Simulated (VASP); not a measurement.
# Cu in VASP: notebook, part 2 of 2

VASP 6.6.1. Earlier steps stand in the parts before.

## (3) Single point, LDA

Contents of INCAR:

```
ALGO     = Normal         # electronic algorithm
DIPOL    = 0.5 0.5 0.500
EDIFF    = 1E-6           # SCF threshold, eV
ENCUT    = 520            # plane-wave cutoff, eV
GGA      = CA             # functional
GGA_COMPAT= False        
IDIPOL   = 3            
ISIF     = 2              # what is computed and relaxed
ISMEAR   = 0              # smearing method
LASPH    = True           # aspherical terms in the spheres
LCHARG   = False          # write CHGCAR
LDIPOL   = True         
LREAL    = False          # projectors in reciprocal space
LWAVE    = False          # write WAVECAR
NBANDS   = 24             # bands
NELM     = 120            # most SCF steps
NELMDL   = -8           
PREC     = Accurate       # precision mode
SIGMA    = 0.025          # smearing width, eV
```

Contents of KPOINTS:

```
k-points
0
Gamma
  17 17 1
```

Contents of POSCAR:

```
Cu
1.0
    2.4873748555      0.0000000000      0.0000000000
   -1.2436874278      2.1541298136      0.0000000000
    0.0000000000      0.0000000000     20.0619000000
Cu
3
Direct
    0.1666666667      0.3333333333      0.4002530736
    0.5000000000      1.0000000000      0.5000000120
    0.8333333333      0.6666666667      0.5997469141
```

Potentials or basis: VASP PAW LDA potentials, release 64 (Cu).

Launch:

```console
$ cat potpaw_LDA.64/Cu/POTCAR > POTCAR
$ mpirun -np 1 vasp_std > vasp.out
```

OUTCAR:

```text
EDIFF = 1E-6
   ENCUT = 520
   GGA = CA
   ISIF = 2
   ISMEAR = 0
   LASPH = True
   LREAL = False
   NELM = 120
   NELMDL = -8
   PREC = Accurate

 ion  position               nearest neighbor table
   1  0.167  0.333  0.400-   2 2.46   2 2.46   2 2.46
   2  0.500  0.000  0.500-   3 2.46   3 2.46   3 2.46   1 2.46   1 2.46   1 2.46
   3  0.833  0.667  0.600-   2 2.46   2 2.46   2 2.46

  LATTYP: Found a hexagonal cell.
 ALAT       =     2.4873748555
 C/A-ratio  =     8.0654911967

  Lattice vectors:

 A1 = (   2.4873748555,   0.0000000000,   0.0000000000)
 A2 = (  -1.2436874278,   2.1541298136,   0.0000000000)
 A3 = (   0.0000000000,   0.0000000000,  20.0619000000)

Analysis of symmetry for initial positions (statically):
=====================================================================
 Subroutine PRICEL returns:
 Original cell was already a primitive cell.

 Routine SETGRP: Setting up the symmetry group for a
 hexagonal supercell.

 Subroutine GETGRP returns: Found 12 space group operations
 (whereof  4 operations were pure point group operations)
 out of a pool of 24 trial point group operations.

The static configuration has the point symmetry C_2h.
 The point group associated with its full space group is D_3d.

Analysis of symmetry for dynamics (positions and initial velocities):
=====================================================================
 Subroutine PRICEL returns:
 Original cell was already a primitive cell.

 Routine SETGRP: Setting up the symmetry group for a
 hexagonal supercell.

 Subroutine GETGRP returns: Found 12 space group operations
 (whereof  4 operations were pure point group operations)
 out of a pool of 24 trial point group operations.

The dynamic configuration has the point symmetry C_2h.
 The point group associated with its full space group is D_3d.

 Subroutine INISYM returns: Found 12 space group operations
 (whereof  4 operations are pure point group operations),
 and found     1 'primitive' translations
[... 120 lines left out ...]
  Thomas-Fermi vector in A             =   2.240850
   LORBIT       =      0    0 simple, 1 ext, 2 COOP (PROOUT), +10 PAW based schemes
   GGA     = CA    functional components
   LHFCALC =     F    Hartree Fock is set to
   AEXX    =    0.0000 exact exchange contribution
   IVDW    =     0    specifies the selected vdW correction
   LEPSILON=     F    determine dielectric tensor
   LRPA    =     F    only Hartree local field effects (RPA)
 non-spin polarized calculation
 Gauss-broadening in eV      SIGMA  =   0.03
  energy-cutoff  :      520.00
  volume of cell :      107.49
 maximum number of plane-waves:      2924
   NGX =  9   NGY =  9   NGZ = 75

 dipolmoment           0.000000      0.000000     -0.000000 electrons x Angstroem

 number of electron      32.9999988 magnetization

 dipolmoment           0.000000      0.000000      0.000000 electrons x Angstroem

 Free energy of the ion-electron system (eV)
  ---------------------------------------------------
  ext. energy  EPLUGINS =         0.00000000
  ---------------------------------------------------
  free energy    TOTEN  =       -12.95903060 eV

  energy without entropy =      -12.95852659  energy(sigma->0) =      -12.95877859

 E-fermi :  -1.0052     XC(G=0):  -5.0722

 val. band max:       -1.0747809306   @ k =   0.1176   0.1176   0.0000
 cond. band min:      -0.9955386766   @ k =   0.1765   0.0588   0.0000
 fundamental gap:      0.0792422540
 Fermi energy:        -1.0052341721

 k-point     1 :       0.0000    0.0000    0.0000
  band No.  band energies     occupation
      1     -10.1951      2.00000
      2      -8.0490      2.00000
      3      -6.5901      2.00000
      4      -4.2220      2.00000
      5      -4.2220      2.00000
      6      -4.2163      2.00000
[... 637 lines left out ...]
     23       9.2374      0.00000
     24       9.2990      0.00000

 [... further k-points ...]

------------------------ aborting loop because EDIFF is reached ----------------------------------------

 vacuum level on the upper side and lower side of the slab       (xc-potential included)        -0.133        -0.133

  FORCE on cell =-STRESS in cart. coord.  units (eV):
  Direction    XX          YY          ZZ          XY          YZ          ZX
  --------------------------------------------------------------------------------------
  -------------------------------------------------------------------------------------
  Total       -1.1783467     -1.1783467      0.0930382      0.0000000     -0.0000000     -0.0000000
  in kB      -17.5629925    -17.5629925      1.3867128      0.0000000     -0.0000000     -0.0000000
  external PRESSURE =     -11.2464241 kB  Pullay stress =       0.0000000 kB

 VOLUME and BASIS-vectors are now :
 -----------------------------------------------------------------------------
  energy-cutoff  :      520.00
  volume of cell :      107.49
      direct lattice vectors                 reciprocal lattice vectors
     2.487374856  0.000000000  0.000000000     0.402030276  0.232112288  0.000000000
    -1.243687428  2.154129814  0.000000000     0.000000000  0.464224576  0.000000000
     0.000000000  0.000000000 20.061900000     0.000000000  0.000000000  0.049845727

 POSITION                                       TOTAL-FORCE (eV/Angst)
 -----------------------------------------------------------------------------------
      0.00000      0.71804      8.02984        -0.000000      0.000000     -0.030753
      1.24369      0.00000     10.03095        -0.000000      0.000000      0.000000
      1.24369      1.43609     12.03206         0.000000      0.000000      0.030753
 -----------------------------------------------------------------------------------
    total drift:                                0.000000     -0.000000      0.000001

  FREE ENERGIE OF THE ION-ELECTRON SYSTEM (eV)
  ---------------------------------------------------
  free  energy   TOTEN  =       -12.9590306004 eV

  energy  without entropy=      -12.9585265874  energy(sigma->0) =      -12.95877859

 vacuum level on the upper side and lower side of the slab         4.051         4.051
```

OSZICAR:

```text
N       E                     dE             d eps       ncg     rms          rms(c)
DAV:   1     0.258407656318E+03    0.25841E+03   -0.13987E+04  1584   0.162E+03
DAV:   2     0.178165034550E+01   -0.25663E+03   -0.24307E+03  1592   0.320E+02
DAV:   3    -0.152557553852E+02   -0.17037E+02   -0.16419E+02  1888   0.132E+02
[... 17 lines left out ...]
DAV:  21    -0.129590151033E+02   -0.43890E-05   -0.28064E-06  1312   0.260E-02    0.138E-03
DAV:  22    -0.129590228784E+02   -0.77752E-05   -0.45865E-07  1272   0.930E-03    0.100E-03
DAV:  23    -0.129590287863E+02   -0.59079E-05   -0.49819E-07  1240   0.163E-02    0.430E-04
DAV:  24    -0.129590301459E+02   -0.13596E-05   -0.95557E-08  1216   0.563E-03    0.118E-04
DAV:  25    -0.129590306004E+02   -0.45445E-06   -0.39263E-08  1208   0.158E-03
   1 F= -.12959031E+02 E0= -.12958779E+02  d E =-.504013E-03
```

Wall time 2 min (1 thread of Intel Xeon (Emerald Rapids), shared host); peak memory 0.21 GiB.

Results:

```
Free energy            : -12.9590 eV
Largest force          : 0.031 eV/Å
Band gap on the k mesh : zero (an odd number of electrons rules out a gap without spin polarisation)
```

Forces on the atoms (eV/Å):
```
Cu   0.000  0.000 -0.031
Cu   0.000  0.000  0.000
Cu   0.000  0.000  0.031
```

The gap in the log of VASP goes by the Fermi energy; the results here count the filled bands.